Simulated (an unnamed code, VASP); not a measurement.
# Two plane-wave programs on ZrO2

```xyz
6
Lattice="3.5650 0.0000 0.0000 0.0000 3.5650 0.0000 0.0000 0.0000 5.1749" Properties=species:S:1:pos:R:3 pbc="T T T"
Zr    0.0000    0.0000    0.0000
Zr    1.7825    1.7825    2.5874
O     0.0000    1.7825    1.5379
O     0.0000    1.7825    4.1253
O     1.7825    0.0000    3.6370
O     1.7825    0.0000    1.0496
```

Change from the starting cell: hydrostatic strain -1.0%.

Alike in both runs: task single point; functional HSE06; k mesh 4 × 4 × 4; no spin polarisation.

|  | VASP | unnamed code |
| --- | --- | --- |
| version | VASP 6.6.1 | unnamed code |
| potentials or method | VASP PAW PBE potentials, release 64 (Zr_sv, O) | plane waves, PAW |
| plane-wave cutoff (eV) | 520 | 420 |
| occupations | gaussian, width 0.01 eV | fixed |
| valence electrons in the cell | 48 | 48 |

|  | VASP | unnamed code | unnamed code less VASP |
| --- | --- | --- | --- |
| gap on the k mesh at the Fermi level (eV) | 5.76 | 5.77 | +0.010 |
| pressure (GPa) | 4.1 | 3.5 | -0.58 |
| traceless stress, the component that is largest in VASP (GPa) | -1.70 | -1.61 | +0.083 |
| rms of the force components (eV/Å) | 0.000 | 0.012 | +0.0114 |

Atom by atom the forces differ by 0.012 eV/Å (rms over components). The unnamed code's warnings: stress exchange threshold loose, stress scf threshold loose.

The k mesh is coarse, so the values compare programs but aren't converged.

Run times:

|  | VASP | unnamed code |
| --- | --- | --- |
| wall time | not given | 25 s |
| run on | 4 cores (one MPI rank each) | 2 threads |
| processor | Intel Xeon Platinum 8375C (Ice Lake) | AMD EPYC 7R13 (Zen 3) |
| GPUs | none | 1 NVIDIA H100 GPU |
| launch command | `mpirun -np 4 vasp_std > vasp.out` | not recorded |

Each run was timed once on a shared host, so it is rough. A run may also have computed things that aren't shown. The unnamed code was a development build.
